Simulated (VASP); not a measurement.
Crystal: LiSb3.

```
Li Sb
1.0
     5.11000    0.00000    0.00000
     0.00000    5.11000    0.00000
     0.00000    0.00000    5.11000
Li Sb
1 3
Direct
  0.00000 0.00000 0.00000
  0.50000 0.00000 0.00000
  0.00000 0.00000 0.50000
  0.00000 0.50000 0.00000
```

```yaml
Program: VASP 6.6.1
Task: relaxation of cell and atoms
Functional: PBE
Potentials_or_basis: VASP PAW PBE potentials, release 64 (Li_sv, Sb)
Cutoff: 750 eV
k_mesh: 3 × 3 × 3
Occupations: fermi-dirac, width 0.01 eV
Spin: no spin polarisation
```

At the start: pressure -1.1 GPa; volume 33.36 Å³/atom.

Task: Where does the relaxation end?

Result: Over 4 steps the energy falls by 5.6 meV/atom and the volume is 31.77 Å³/atom (-4.7 %); space group Pm-3m (No. 221, to 0.1 Å) before and after.

The path:
```
step  energy change (eV)  largest force (eV/Å)  pressure (GPa)  volume (Å³)
   1              0.0000                0.0000           -1.08       133.43
   2             -0.0195                0.0000           -0.39       129.14
   3             -0.0221                0.0000            0.11       126.55
   4             -0.0222                0.0000           -0.01       127.10
```

Final structure:
```xyz
4
Lattice="5.0278 0.0000 0.0000 0.0000 5.0278 0.0000 0.0000 0.0000 5.0278" Properties=species:S:1:pos:R:3 pbc="T T T"
Li    0.0000    0.0000    0.0000
Sb    2.5139    0.0000    0.0000
Sb    0.0000    0.0000    2.5139
Sb    0.0000    2.5139    0.0000
```

Caveat: the k points lie up to 0.42 Å⁻¹ apart in the final cell, too coarse for converged energies and pressures of a metal.

Run time: the PBE cell relaxation behind this (4 atoms in its input) took 72 s on one MPI rank of AMD EPYC (Zen 3). Launch command: `mpirun -np 1 vasp_std > vasp.out`. The host was shared, so the time is rough.
